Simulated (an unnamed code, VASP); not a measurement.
**AlAu2: VASP beside the unnamed code**

The input INCAR:

```
SYSTEM = AlAu2
  PREC = Accurate
  ENCUT = 520
  EDIFF = 1E-6
  ISMEAR = 0
  SIGMA = 0.15
  LREAL = .False.
  LASPH = .True.
  NELM = 60
  ALGO = Fast
  ISIF = 2
  LWAVE = .False.
  LCHARG = .False.
  GGA = CA
  NBANDS = 20
```

Contents of KPOINTS:

```
Automatic mesh
0
Gamma
  16 16 16
  0 0 0
```

POSCAR

```
AlAu2
1.0
   -1.6853500000      1.6853500000      3.9824500000
    1.6853500000     -1.6853500000      3.9824500000
    1.6853500000      1.6853500000     -3.9824500000
Al Au
1 2
Direct
    0.0000000000      0.0000000000      0.0000000000
    0.6570428093      0.6570428093      0.0000000000
    0.3429571907      0.3429571907      0.0000000000
```

Input for the unnamed code:

```yaml
crystal:
  lattice:
    - [-1.68535, 1.68535, 3.98245]
    - [1.68535, -1.68535, 3.98245]
    - [1.68535, 1.68535, -3.98245]
  atoms:
    - { symbol: Al, position: [0.0, 0.0, 0.0] }
    - { symbol: Au, position: [0.6570428093, 0.6570428093, 0.0] }
    - { symbol: Au, position: [0.3429571907, 0.3429571907, 0.0] }
basis:
  ecutwfc: 420
kpoints:
  mp_grid: { grid: [16, 16, 16] }
hamiltonian:
  xc: lda
scf:
  occupations: { method: gaussian, width: 0.15 }
output:
  forces: true
  stress: true
  eigenvalues: true
```

Alike in both runs: task single point; functional LDA; k mesh 16 × 16 × 16; occupations gaussian, width 0.15 eV; no spin polarisation.

|  | VASP | unnamed code |
| --- | --- | --- |
| version | VASP 6.6.1 | unnamed code |
| potentials or method | VASP PAW LDA potentials, release 64 (Al, Au) | scalar-relativistic, plane waves, PAW |
| plane-wave cutoff (eV) | 520 | 420 |
| valence electrons in the cell | 25 | 41 |

VASP gave:

- gap on the k mesh at the Fermi level (eV): none
- pressure (GPa): 13.3
- traceless stress, the component that is largest in VASP (GPa): 13.17
- rms of the force components (eV/Å): 0.861

Task: What did the unnamed code give for the same quantities?

Result: gap on the k mesh at the Fermi level (eV): none; pressure (GPa): 12.8; traceless stress, the component that is largest in VASP (GPa): 12.96; rms of the force components (eV/Å): 0.855.

LDA's correlation is that of Perdew and Zunger in VASP and of Perdew and Wang (1992) in the unnamed code. Atom by atom the forces differ by 0.006 eV/Å (rms over components). A gap of «none» marks a metal or a gap that the smearing closes. VASP's potentials hold 25 valence electrons a cell and the unnamed code's 41, so a difference there can come from the potentials and not from the codes.

Spin-orbit coupling is off throughout.

How long it took:

|  | VASP | unnamed code |
| --- | --- | --- |
| wall time | not given | 12 s |
| run on | 1 core | 2 threads |
| processor | Intel Xeon 8259CL | Arm Neoverse V1 |
| launch command | `mpirun -np 1 vasp_std > vasp.out` | `dft run input.yaml --threads 2 --pin off --max-ram 4096MiB --backend cpu --events-out ev --progress --plain --runs-dir out` |

Each time is that of a single run on a host shared with other jobs, which can slow it. A time includes anything else that the run computed. The unnamed code was a development build. These times show the scale of the cost.
